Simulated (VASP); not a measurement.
# W3S in VASP: relaxation of the atoms with PBE

Aim: the relaxation of the atoms of W3S with PBE.

All numbers are computed with VASP 6.6.1; they aren't measurements. Logs are shortened: lines on timing, memory, paths and dates and some standing lists are left out, and cuts for length are marked.

## Step 1: The cell of the first run

The cell holds a slab with vacuum, 4 atoms: a = 2.757 Å, b = 2.757 Å, c = 19.856 Å, α = 90.00°, β = 90.00°, γ = 109.47°.

## Step 2: Relaxation of the atoms, PBE

INCAR

```
SYSTEM = W3S
  ALGO = Fast
  DIPOL = 0.5 0.5 0.363
  EDIFF = 1E-6
  EDIFFG = -0.025
  ENCUT = 520
  GGA = PE
  IBRION = 2
  IDIPOL = 3
  ISIF = 2
  ISMEAR = 0
  LASPH = .TRUE.
  LCHARG = .FALSE.
  LDIPOL = .TRUE.
  LREAL = .FALSE.
  LWAVE = .FALSE.
  NELM = 80
  NSW = 36
  PREC = Accurate
  SIGMA = 0.1
```

KPOINTS

```
k-points
0
G
  10 10 1
  0 0 0
```

POSCAR

```
W3S
1.0
    2.7571643582      0.0000000000      0.0000000000
   -0.9190547861      2.5994794860      0.0000000000
    0.0000000000      0.0000000000     19.8562161274
W S
3 1
Selective dynamics
Direct
    0.5000000000      0.5000000000      0.2014482505  F F F
    0.0000000000      0.0000000000      0.3111437109  F F F
    0.5000000000      0.5000000000      0.4208362799  F F F
    0.5000000000      1.0000000000      0.5180671926  F F T
```

Potentials or basis: VASP PAW PBE potentials, release 64 (W_sv, S).

Command:

```
cat potpaw_PBE.64/W_sv/POTCAR potpaw_PBE.64/S/POTCAR > POTCAR
mpirun -np 1 vasp_std > vasp.out
```

OUTCAR:

```text
SYSTEM = W3S
   EDIFF = 1E-6
   EDIFFG = -0.025
   ENCUT = 520
   GGA = PE
   IBRION = 2
   ISIF = 2
   ISMEAR = 0
   LASPH = .TRUE.
   LREAL = .FALSE.
   NELM = 80
   NSW = 36
   PREC = Accurate

 ion  position               nearest neighbor table
   1  0.500  0.500  0.201-   2 2.70   2 2.70   2 3.13   2 3.13
   2  0.000  0.000  0.311-   3 2.70   3 2.70   1 2.70   1 2.70   3 3.13   3 3.13   1 3.13   1 3.13

   3  0.500  0.500  0.421-   4 2.37   4 2.37   2 2.70   2 2.70   2 3.13   2 3.13
   4  0.500  0.000  0.518-   3 2.37   3 2.37

  LATTYP: Found a base centered orthorhombic cell.
 ALAT       =     3.1836991688
 B/A-ratio  =     1.4142135624
 C/A-ratio  =     6.2368380537

  Lattice vectors:

 A1 = (   2.7571643582,   0.0000000000,   0.0000000000)
 A2 = (  -0.9190547861,   2.5994794860,   0.0000000000)
 A3 = (   0.0000000000,   0.0000000000,  19.8562161274)

Analysis of symmetry for initial positions (statically):
=====================================================================
 Subroutine PRICEL returns:
 Original cell was already a primitive cell.

 Routine SETGRP: Setting up the symmetry group for a
 base centered orthorhombic supercell.

 Subroutine GETGRP returns: Found  2 space group operations
 (whereof  2 operations were pure point group operations)
 out of a pool of  8 trial point group operations.

The static configuration has the point symmetry C_2 .

Analysis of symmetry for dynamics (positions and initial velocities):
=====================================================================
 Subroutine PRICEL returns:
 Original cell was already a primitive cell.

 Routine SETGRP: Setting up the symmetry group for a
 base centered orthorhombic supercell.

 Subroutine GETGRP returns: Found  2 space group operations
 (whereof  2 operations were pure point group operations)
 out of a pool of  8 trial point group operations.

The dynamic configuration has the point symmetry C_2 .

Analysis of constrained symmetry for selective dynamics:
=====================================================================
 Subroutine PRICEL returns:
 Original cell was already a primitive cell.

 Routine SETGRP: Setting up the symmetry group for a
 base centered orthorhombic supercell.

 Subroutine GETGRP returns: Found  2 space group operations
 (whereof  2 operations were pure point group operations)
 out of a pool of  8 trial point group operations.

The constrained configuration has the point symmetry C_2 .

 Subroutine INISYM returns: Found  2 space group operations
 (whereof  2 operations are pure point group operations),
 and found     1 'primitive' translations

----------------------------------------------------------------------------------------

                                     Primitive cell

  volume of cell :     142.3133

  direct lattice vectors                    reciprocal lattice vectors
     2.757164358  0.000000000  0.000000000     0.362691472  0.128230800  0.000000000
    -0.919054786  2.599479486  0.000000000     0.000000000  0.384692399  0.000000000
     0.000000000  0.000000000 19.856216127     0.000000000  0.000000000  0.050362063

  length of vectors
     2.757164358  2.757164358 19.856216127     0.384692399  0.384692399  0.050362063

  position of ions in fractional coordinates (direct lattice)
     0.500000000  0.500000000  0.201448251
     0.000000000  0.000000000  0.311143711
     0.500000000  0.500000000  0.420836280
     0.500000000  0.000000000  0.518067193

  ion indices of the primitive-cell ions
   primitive index   ion index
                 1           1
                 2           2
                 3           3
                 4           4

----------------------------------------------------------------------------------------

 KPOINTS: k-points

Automatic generation of k-mesh.
 Grid dimensions read from file:
 generate k-points for:   10   10    1

 Generating k-lattice:

  Cartesian coordinates                     Fractional coordinates (reciprocal lattice)
     0.036269147  0.012823080  0.000000000     0.100000000  0.000000000  0.000000000
     0.000000000  0.038469240  0.000000000     0.000000000  0.100000000  0.000000000
     0.000000000  0.000000000  0.050362063     0.000000000  0.000000000  1.000000000

  Length of vectors
     0.038469240  0.038469240  0.050362063

  Shift w.r.t. Gamma in fractional coordinates (k-lattice)
     0.000000000  0.000000000  0.000000000

 Subroutine IBZKPT returns following result:
 ===========================================

 Found     52 irreducible k-points:

 Following reciprocal coordinates:
            Coordinates               Weight
  0.000000  0.000000  0.000000      1.000000
  0.100000  0.000000  0.000000      2.000000
  0.000000  0.100000  0.000000      2.000000
  0.200000  0.000000  0.000000      2.000000
  0.000000  0.200000  0.000000      2.000000
  0.300000  0.000000  0.000000      2.000000
[... 16 lines left out ...]
 -0.300000  0.100000  0.000000      2.000000
  0.100000 -0.300000  0.000000      2.000000
 [... further k-points ...]
   k-points           NKPTS =     52   k-points in BZ     NKDIM =     52   number of bands    NBANDS=     28
   number of dos      NEDOS =    301   number of ions     NIONS =      4
   total plane-waves  NPLWV =  86400
   dimension x,y,z NGX =    24 NGY =   24 NGZ =  150
   dimension x,y,z NGXF=    48 NGYF=   48 NGZF=  300
   ions per type =               3   1
   NGX,Y,Z   is equivalent  to a cutoff of  14.47, 14.47, 12.56 a.u.
   NGXF,Y,Z  is equivalent  to a cutoff of  28.94, 28.94, 25.12 a.u.
 SYSTEM =  W3S
   PREC   = accura    normal or accurate (medium, high low for compatibility)
   ISTART =      0    job   : 0-new  1-cont  2-samecut
   ICHARG =      2    charge: 1-file 2-atom 10-const
   ISPIN  =      1    spin polarized calculation?
   LNONCOLLINEAR =      F non collinear calculations
   LSORBIT =      F    spin-orbit coupling
   LASPH  =      T    aspherical Exc in radial PAW
   ENCUT  =  520.0 eV  38.22 Ry    6.18 a.u.   5.13  5.13 36.92*2*pi/ulx,y,z
   NELM   =     80;   NELMIN=  2; NELMDL= -5     # of ELM steps
   EDIFF  = 0.1E-05   stopping-criterion for ELM
   LREAL  =      F    real-space projection
   EDIFFG = -.3E-01   stopping-criterion for IOM
   NSW    =     36    number of steps for IOM
   IBRION =      2    ionic relax: 0-MD 1-quasi-New 2-CG
   NFREE  =      1    steps in history (QN), initial steepest desc. (CG)
   ISIF   =      2    stress and relaxation
   ISYM   =      2    0-nonsym 1-usesym 2-fastsym
   POTIM  = 0.5000    time-step for ionic-motion
   TEBEG  =    0.0;   TEEND  =   0.0 temperature during run
   PSTRESS=    0.0 pullay stress
   NELECT =      48.0000    total number of electrons
   NUPDOWN=      -1.0000    fix difference up-down
   EMIN   =  10.00;   EMAX   =-10.00  energy-range for DOS
   EFERMI =   0.00;   METHOD = LEGACY
   ISMEAR =     0;   SIGMA  =   0.10  broadening in eV -4-tet -1-fermi 0-gaus
   EFERMI_NEDOS =   21; number of points for ismear=-14 and -15
   IALGO  =     68    algorithm
   IMIX   =      4    mixing-type and parameters
     AMIX     =   0.40;   BMIX     =  1.00
     AMIX_MAG =   1.60;   BMIX_MAG =  1.00
  volume/ion in A,a.u.               =      35.58       240.09
  Fermi-wavevector in a.u.,A,eV,Ry     =   1.139568  2.153470 17.668718  1.298614
  Thomas-Fermi vector in A             =   2.276271
   LORBIT       =      0    0 simple, 1 ext, 2 COOP (PROOUT), +10 PAW based schemes
   GGA     = PE    functional components
   LHFCALC =     F    Hartree Fock is set to
   AEXX    =    0.0000 exact exchange contribution
   IVDW    =     0    specifies the selected vdW correction
   LEPSILON=     F    determine dielectric tensor
   LRPA    =     F    only Hartree local field effects (RPA)
 conjugate gradient relaxation of ions
 non-spin polarized calculation
 RMM-DIIS sequential band-by-band and
 Gauss-broadening in eV      SIGMA  =   0.10
  energy-cutoff  :      520.00
  volume of cell :      142.31
 maximum number of plane-waves:      3862
 NGX is ok and might be reduce to    24
   NGX = 11   NGY = 11   NGZ = 73

 dipolmoment           0.000000      0.000000      0.004180 electrons x Angstroem

--------------------------------------- Ionic step        1  -------------------------------------------

 number of electron      47.9999999 magnetization

 Free energy of the ion-electron system (eV)
  ---------------------------------------------------
  ext. energy  EPLUGINS =         0.00000000
  ---------------------------------------------------
  free energy    TOTEN  =       -41.04438596 eV

  energy without entropy =      -41.02852065  energy(sigma->0) =      -41.03645331

------------------------ aborting loop because EDIFF is reached ----------------------------------------

  FORCE on cell =-STRESS in cart. coord.  units (eV):
  Direction    XX          YY          ZZ          XY          YZ          ZX
  --------------------------------------------------------------------------------------
  -------------------------------------------------------------------------------------
  Total        0.6001719      4.9182204      1.2636759     -1.2392786      0.0000000      0.0000000
  in kB        6.7567939     55.3698098     14.2265875    -13.9519208      0.0000000      0.0000000
  external PRESSURE =      25.4510637 kB  Pullay stress =       0.0000000 kB
[... 25 lines left out ...]
--------------------------------------- Ionic step        2  -------------------------------------------

 number of electron      47.9999999 magnetization

------------------------ aborting loop because EDIFF is reached ----------------------------------------

 vacuum level on the upper side and lower side of the slab       (xc-potential included)        -0.043        -0.011

  FORCE on cell =-STRESS in cart. coord.  units (eV):
  Direction    XX          YY          ZZ          XY          YZ          ZX
  --------------------------------------------------------------------------------------
  -------------------------------------------------------------------------------------
  Total        0.6674015      5.0185576      1.4658690     -1.2557605      0.0000000      0.0000000
  in kB        7.5136716     56.4994157     16.5028970    -14.1374757      0.0000000      0.0000000
  external PRESSURE =      26.8386614 kB  Pullay stress =       0.0000000 kB

 VOLUME and BASIS-vectors are now :
 -----------------------------------------------------------------------------
  energy-cutoff  :      520.00
  volume of cell :      142.31
      direct lattice vectors                 reciprocal lattice vectors
     2.757164358  0.000000000  0.000000000     0.362691472  0.128230800  0.000000000
    -0.919054786  2.599479486  0.000000000     0.000000000  0.384692399  0.000000000
     0.000000000  0.000000000 19.856216127     0.000000000  0.000000000  0.050362063
[... 14 lines left out ...]
  energy  without entropy=      -41.0294096279  energy(sigma->0) =      -41.03730537

--------------------------------------- Ionic step        3  -------------------------------------------

 number of electron      47.9999999 magnetization

 dipolmoment           0.000000      0.000000     -0.002881 electrons x Angstroem

 Free energy of the ion-electron system (eV)
  ---------------------------------------------------
  ext. energy  EPLUGINS =         0.00000000
  ---------------------------------------------------
  free energy    TOTEN  =       -41.04536623 eV

  energy without entropy =      -41.02961097  energy(sigma->0) =      -41.03748860

 E-fermi :   2.0046     XC(G=0):  -6.5511

 val. band max:        2.0042196660   @ k =   0.0000   0.4000   0.0000
 cond. band min:       2.0311293697   @ k =   0.3000   0.2000   0.0000
 fundamental gap:      0.0269097037
 Fermi energy:         2.0045525603

 k-point     1 :       0.0000    0.0000    0.0000
  band No.  band energies     occupation
      1     -72.1831      2.00000
      2     -72.0849      2.00000
      3     -71.9636      2.00000
      4     -36.8962      2.00000
      5     -36.4265      2.00000
      6     -36.1926      2.00000
[... 733 lines left out ...]
     27       3.3216      0.00000
     28       3.8913      0.00000

 [... further k-points ...]

------------------------ aborting loop because EDIFF is reached ----------------------------------------

 vacuum level on the upper side and lower side of the slab       (xc-potential included)        -0.045         0.019

  FORCE on cell =-STRESS in cart. coord.  units (eV):
  Direction    XX          YY          ZZ          XY          YZ          ZX
  --------------------------------------------------------------------------------------
  -------------------------------------------------------------------------------------
  Total        0.7099618      5.0813374      1.5945590     -1.2656821      0.0000000      0.0000000
  in kB        7.9928203     57.2061970     17.9517024    -14.2491741      0.0000000      0.0000000
  external PRESSURE =      27.7169066 kB  Pullay stress =       0.0000000 kB

 VOLUME and BASIS-vectors are now :
 -----------------------------------------------------------------------------
  energy-cutoff  :      520.00
  volume of cell :      142.31
      direct lattice vectors                 reciprocal lattice vectors
     2.757164358  0.000000000  0.000000000     0.362691472  0.128230800  0.000000000
    -0.919054786  2.599479486  0.000000000     0.000000000  0.384692399  0.000000000
     0.000000000  0.000000000 19.856216127     0.000000000  0.000000000  0.050362063
[... 10 lines left out ...]
  FREE ENERGIE OF THE ION-ELECTRON SYSTEM (eV)
  ---------------------------------------------------
  free  energy   TOTEN  =       -41.0453662283 eV

  energy  without entropy=      -41.0296109657  energy(sigma->0) =      -41.03748860

 reached required accuracy - stopping structural energy minimisation

 vacuum level on the upper side and lower side of the slab         6.849         6.917
```

Run time: 11 min. Hardware: 1 thread of Oxide Virtual Turin-like, shared host; peak memory 0.37 GiB.

Results:

```
Free energy               : -41.0454 eV
Energy gained by relaxing : 0.2 meV/atom
Ionic steps               : 3
Band gap on the k mesh    : zero (bands 24 and 25 overlap by 1.83 eV)
```

The path:
| step | energy change (eV) | largest force on free atoms (eV/Å) | pressure (GPa) |
| --- | --- | --- | --- |
| 1 | 0.0000 | 0.1537 | 2.55 |
| 2 | -0.0008 | 0.0631 | 2.68 |
| 3 | -0.0010 | 0.0071 | 2.77 |

Final structure:
```
CELL_PARAMETERS angstrom
2.75716 0.00000 0.00000
-0.91905 2.59948 0.00000
0.00000 0.00000 19.85622
ATOMIC_POSITIONS crystal
W 0.50000 0.50000 0.20145
W 0.00000 0.00000 0.31114
W 0.50000 0.50000 0.42084
S 0.50000 0.00000 0.51747
```

Levels at points of the mesh, in eV from the Fermi level:
| k point | band 21 | band 22 | band 23 | band 24 | band 25 | band 26 | band 27 | band 28 |
| --- | --- | --- | --- | --- | --- | --- | --- | --- |
| (0.00, 0.00, 0.00) | -1.32 | -1.14 | -1.07 | -0.20 | 0.29 | 0.88 | 1.50 | 1.81 |
| (0.50, 0.00, 0.00) | -2.05 | -1.17 | -0.97 | 0.39 | 1.41 | 1.87 | 2.21 | 2.56 |
| (0.00, 0.50, 0.00) | -1.74 | -1.42 | 0.84 | 1.27 | 1.47 | 1.69 | 2.21 | 2.44 |
| (0.50, 0.50, 0.00) | -2.15 | -1.84 | -0.49 | 1.08 | 1.38 | 1.91 | 2.52 | 3.48 |

Caveat: spin-orbit coupling is left out, which moves the levels of the heavy elements.
